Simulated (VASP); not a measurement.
# GaAs (F-43m) in VASP: notebook

GaAs is run at these levels: PBE, LDA, r2SCAN; tasks: single point.

Program: VASP 6.6.1. These are calculated values, not measurements. Logs are shortened: lines on timing, memory, paths and dates and some standing lists are left out, and cuts for length are marked.

## 1. The cell of the first run

The structure is cubic, space group F-43m (No. 216). The conventional cell has a = 5.666 Å, b = 5.666 Å, c = 5.666 Å, α = 90.00°, β = 90.00°, γ = 90.00°. Within 3.2 Å of Ga (site symmetry -43m) lie 4 As at 2.45 Å. As (site symmetry -43m) has 4 Ga at 2.45 Å within 3.2 Å.

## 2. Single point, PBE

Input file INCAR:

```
PREC     = Accurate       # precision mode
ENCUT    = 500            # plane-wave cutoff, eV
EDIFF    = 1E-6           # SCF threshold, eV
ISMEAR   = 0              # smearing method
SIGMA    = 0.01           # smearing width, eV
LREAL    = F              # projectors in reciprocal space
LASPH    = T              # aspherical terms in the spheres
NELM     = 120            # most SCF steps
ALGO     = Normal         # electronic algorithm
ISIF     = 2              # what is computed and relaxed
LWAVE    = F              # write WAVECAR
LCHARG   = F              # write CHGCAR
GGA      = PE             # functional
NBANDS   = 16             # bands
GGA_COMPAT= F
```

Input file KPOINTS:

```
Automatic mesh
0
Gamma
  4 4 4
```

Input file POSCAR:

```
GaAs
1.0
    0.0000000000      2.8330850947      2.8330850947
    2.8330850947      0.0000000000      2.8330850947
    2.8330850947      2.8330850947      0.0000000000
Ga As
1 1
Direct
    0.0000000000      0.0000000000      0.0000000000
    0.2500000000      0.2500000000      0.2500000000
```

Potentials or basis: VASP PAW PBE potentials, release 64 (Ga_d, As).

On the command line:

```
> cat potpaw_PBE.64/Ga_d/POTCAR potpaw_PBE.64/As/POTCAR > POTCAR
> mpirun -np 1 vasp_std > vasp.out
```

OUTCAR:

```text
PREC = Accurate
   ENCUT = 500
   EDIFF = 1E-6
   ISMEAR = 0
   LREAL = F
   LASPH = T
   NELM = 120
   ISIF = 2
   GGA = PE

 ion  position               nearest neighbor table
   1  0.000  0.000  0.000-   2 2.45   2 2.45   2 2.45   2 2.45
   2  0.250  0.250  0.250-   1 2.45   1 2.45   1 2.45   1 2.45

  LATTYP: Found a face centered cubic cell.
 ALAT       =     5.6661701894

  Lattice vectors:

 A1 = (   0.0000000000,   2.8330850947,   2.8330850947)
 A2 = (   2.8330850947,   0.0000000000,   2.8330850947)
 A3 = (   2.8330850947,   2.8330850947,   0.0000000000)

Analysis of symmetry for initial positions (statically):
=====================================================================
 Subroutine PRICEL returns:
 Original cell was already a primitive cell.

 Routine SETGRP: Setting up the symmetry group for a
 face centered cubic supercell.

 Subroutine GETGRP returns: Found 24 space group operations
 (whereof 24 operations were pure point group operations)
 out of a pool of 48 trial point group operations.

The static configuration has the point symmetry T_d .

Analysis of symmetry for dynamics (positions and initial velocities):
=====================================================================
 Subroutine PRICEL returns:
 Original cell was already a primitive cell.

 Routine SETGRP: Setting up the symmetry group for a
 face centered cubic supercell.

 Subroutine GETGRP returns: Found 24 space group operations
 (whereof 24 operations were pure point group operations)
 out of a pool of 48 trial point group operations.

The dynamic configuration has the point symmetry T_d .

 Subroutine INISYM returns: Found 24 space group operations
 (whereof 24 operations are pure point group operations),
 and found     1 'primitive' translations

----------------------------------------------------------------------------------------

                                     Primitive cell

  volume of cell :      45.4788

  direct lattice vectors                    reciprocal lattice vectors
     0.000000000  2.833085095  2.833085095    -0.176486051  0.176486051  0.176486051
     2.833085095  0.000000000  2.833085095     0.176486051 -0.176486051  0.176486051
     2.833085095  2.833085095  0.000000000     0.176486051  0.176486051 -0.176486051

  length of vectors
     4.006587364  4.006587364  4.006587364     0.305682807  0.305682807  0.305682807

  position of ions in fractional coordinates (direct lattice)
     0.000000000  0.000000000  0.000000000
[... 61 lines left out ...]
   EDIFF  = 0.1E-05   stopping-criterion for ELM
   LREAL  =      F    real-space projection
   EDIFFG = 0.1E-04   stopping-criterion for IOM
   NSW    =      0    number of steps for IOM
   IBRION =     -1    ionic relax: 0-MD 1-quasi-New 2-CG
   NFREE  =      0    steps in history (QN), initial steepest desc. (CG)
   ISIF   =      2    stress and relaxation
   ISYM   =      2    0-nonsym 1-usesym 2-fastsym
   POTIM  = 0.5000    time-step for ionic-motion
   TEBEG  =    0.0;   TEEND  =   0.0 temperature during run
   PSTRESS=    0.0 pullay stress
   NELECT =      18.0000    total number of electrons
   NUPDOWN=      -1.0000    fix difference up-down
   EMIN   =  10.00;   EMAX   =-10.00  energy-range for DOS
   EFERMI =   0.00;   METHOD = LEGACY
   ISMEAR =     0;   SIGMA  =   0.01  broadening in eV -4-tet -1-fermi 0-gaus
   EFERMI_NEDOS =   21; number of points for ismear=-14 and -15
   IALGO  =     38    algorithm
   IMIX   =      4    mixing-type and parameters
     AMIX     =   0.40;   BMIX     =  1.00
     AMIX_MAG =   1.60;   BMIX_MAG =  1.00
  volume/ion in A,a.u.               =      22.74       153.45
  Fermi-wavevector in a.u.,A,eV,Ry     =   1.201977  2.271407 19.656990  1.444748
  Thomas-Fermi vector in A             =   2.337771
   LORBIT       =      0    0 simple, 1 ext, 2 COOP (PROOUT), +10 PAW based schemes
   GGA     = PE    functional components
   LHFCALC =     F    Hartree Fock is set to
   AEXX    =    0.0000 exact exchange contribution
   IVDW    =     0    specifies the selected vdW correction
   LEPSILON=     F    determine dielectric tensor
   LRPA    =     F    only Hartree local field effects (RPA)
 non-spin polarized calculation
 Gauss-broadening in eV      SIGMA  =   0.01
  energy-cutoff  :      500.00
  volume of cell :       45.48
 maximum number of plane-waves:      1174
 NGX is ok and might be reduce to    30
   NGX = 15   NGY = 15   NGZ = 15

 number of electron      17.9999990 magnetization

 Free energy of the ion-electron system (eV)
  ---------------------------------------------------
  ext. energy  EPLUGINS =         0.00000000
  ---------------------------------------------------
  free energy    TOTEN  =        -8.07957085 eV

  energy without entropy =       -8.07957085  energy(sigma->0) =       -8.07957085

 E-fermi :   3.9730     XC(G=0):  -9.5309

 val. band max:        3.9192966673   @ k =   0.0000   0.0000   0.0000
 cond. band min:       4.3782233297   @ k =   0.0000   0.0000   0.0000
 fundamental gap:      0.4589266624
 Fermi energy:         3.9729907476

 k-point     1 :       0.0000    0.0000    0.0000
  band No.  band energies     occupation
      1     -10.9331      2.00000
      2     -10.9331      2.00000
      3     -10.9331      2.00000
      4     -10.8569      2.00000
      5     -10.8569      2.00000
      6      -8.7616      2.00000
[... 129 lines left out ...]
      3     -10.8900      2.00000
      4     -10.8674      2.00000
      5     -10.8529      2.00000
      6      -6.2160      2.00000
[... 8 lines left out ...]
     15      16.0550      0.00000
     16      17.1813      0.00000

------------------------ aborting loop because EDIFF is reached ----------------------------------------

  FORCE on cell =-STRESS in cart. coord.  units (eV):
  Direction    XX          YY          ZZ          XY          YZ          ZX
  --------------------------------------------------------------------------------------
  -------------------------------------------------------------------------------------
  Total        0.9065007      0.9065007      0.9065007     -0.0000000      0.0000000      0.0000000
  in kB       31.9352185     31.9352185     31.9352185     -0.0000000      0.0000000      0.0000000
  external PRESSURE =      31.9352185 kB  Pullay stress =       0.0000000 kB

 VOLUME and BASIS-vectors are now :
 -----------------------------------------------------------------------------
  energy-cutoff  :      500.00
  volume of cell :       45.48
      direct lattice vectors                 reciprocal lattice vectors
     0.000000000  2.833085095  2.833085095    -0.176486051  0.176486051  0.176486051
     2.833085095  0.000000000  2.833085095     0.176486051 -0.176486051  0.176486051
     2.833085095  2.833085095  0.000000000     0.176486051  0.176486051 -0.176486051

 POSITION                                       TOTAL-FORCE (eV/Angst)
 -----------------------------------------------------------------------------------
      0.00000      0.00000      0.00000         0.000000      0.000000      0.000000
      1.41654      1.41654      1.41654        -0.000000     -0.000000     -0.000000
 -----------------------------------------------------------------------------------
    total drift:                               -0.000000     -0.000000      0.000000

  FREE ENERGIE OF THE ION-ELECTRON SYSTEM (eV)
  ---------------------------------------------------
  free  energy   TOTEN  =        -8.0795708515 eV

  energy  without entropy=       -8.0795708515  energy(sigma->0) =       -8.07957085
```

OSZICAR:

```text
N       E                     dE             d eps       ncg     rms          rms(c)
DAV:   1     0.850536542250E+02    0.85054E+02   -0.86727E+03   264   0.155E+03
DAV:   2    -0.189799142761E+01   -0.86952E+02   -0.82770E+02   304   0.310E+02
DAV:   3    -0.817369278972E+01   -0.62757E+01   -0.62573E+01   288   0.652E+01
DAV:   4    -0.826245197332E+01   -0.88759E-01   -0.88744E-01   368   0.863E+00
DAV:   5    -0.826360651810E+01   -0.11545E-02   -0.11545E-02   296   0.914E-01    0.295E+00
DAV:   6    -0.809956866396E+01    0.16404E+00   -0.23996E-01   416   0.824E+00    0.179E+00
DAV:   7    -0.807732697983E+01    0.22242E-01   -0.75275E-02   304   0.189E+00    0.586E-01
DAV:   8    -0.807885222803E+01   -0.15252E-02   -0.12083E-02   336   0.123E+00    0.118E-01
DAV:   9    -0.807940852815E+01   -0.55630E-03   -0.11582E-03   264   0.405E-01    0.532E-02
DAV:  10    -0.807950292950E+01   -0.94401E-04   -0.93455E-05   344   0.964E-02    0.298E-02
DAV:  11    -0.807957058242E+01   -0.67653E-04   -0.92945E-05   280   0.717E-02    0.332E-03
DAV:  12    -0.807957085154E+01   -0.26912E-06   -0.14684E-06   288   0.156E-02
   1 F= -.80795709E+01 E0= -.80795709E+01  d E =-.796781E-16
```

stdout:

```text
POSCAR found type information on POSCAR GaAs
 POSCAR found :  2 types and       2 ions
 scaLAPACK will be used
 LDA part: xc-table for (Slater+PW92), standard interpolation
 POSCAR, INCAR and KPOINTS ok, starting setup
 FFT: planning ... GRIDC
 FFT: planning ... GRID_SOFT
 FFT: planning ... GRID
 WAVECAR not read
 entering main loop
```

It took 10 s on 1 thread of Intel Xeon 6975P-C, shared host; peak memory 0.16 GiB.

Results:

| Property | Result |
| --- | --- |
| Free energy | -8.0796 eV |
| Pressure | 3.2 GPa |
| Band gap on the k mesh | 0.46 eV, direct |

Levels at points of the mesh, in eV from the valence-band top:
| k point | band 7 | band 8 | band 9 | band 10 | band 11 | band 12 |
| --- | --- | --- | --- | --- | --- | --- |
| (0.00, 0.00, 0.00) | 0.00 | 0.00 | 0.00 | 0.46 | 3.69 | 3.69 |
| (0.50, 0.00, 0.00) | -6.63 | -1.14 | -1.14 | 0.96 | 4.60 | 4.60 |
| (0.50, 0.50, 0.00) | -6.82 | -2.67 | -2.67 | 1.45 | 1.64 | 10.09 |

Caveat: the k points lie up to 0.48 Å⁻¹ apart.

## 3. Single point, LDA

Input file INCAR:

```
ALGO = Normal ; EDIFF = 1E-6
ENCUT = 500 ; GGA_COMPAT = False
ISIF = 2 ; ISMEAR = 0
LASPH = True ; LCHARG = False
LREAL = False ; LWAVE = False
NBANDS = 16 ; NELM = 120
PREC = Accurate ; SIGMA = 0.01
```

Input file KPOINTS:

```
k-points
0
Gamma
  4 4 4
```

POSCAR is that of step 2.

Potentials or basis: VASP PAW LDA potentials, release 64 (Ga_d, As).

On the command line:

```
> cat potpaw_LDA.64/Ga_d/POTCAR potpaw_LDA.64/As/POTCAR > POTCAR
> mpirun -np 1 vasp_std > vasp.out
```

It used 6.2 s of CPU time on 1 thread of Intel Xeon 6975P-C, on a shared host.

The run converged. Its results:

| Item | Value |
| --- | --- |
| Free energy | -9.4430 eV |
| Pressure | -1.8 GPa |
| Band gap on the k mesh | 0.26 eV, direct |

Levels at points of the mesh, in eV from the valence-band top:
| k point | band 5 | band 6 | band 7 | band 8 | band 9 | band 10 | band 11 | band 12 | band 13 | band 14 |
| --- | --- | --- | --- | --- | --- | --- | --- | --- | --- | --- |
| (0.00, 0.00, 0.00) | -14.91 | -12.72 | 0.00 | 0.00 | 0.00 | 0.26 | 3.63 | 3.63 | 3.63 | 7.28 |
| (0.50, 0.00, 0.00) | -14.90 | -10.97 | -6.69 | -1.14 | -1.14 | 0.81 | 4.54 | 4.54 | 7.52 | 10.14 |
| (0.50, 0.50, 0.00) | -14.89 | -10.23 | -6.88 | -2.68 | -2.68 | 1.31 | 1.52 | 9.96 | 9.96 | 10.72 |

Caveat: the k points lie up to 0.48 Å⁻¹ apart.

[end of part 1 of 2]
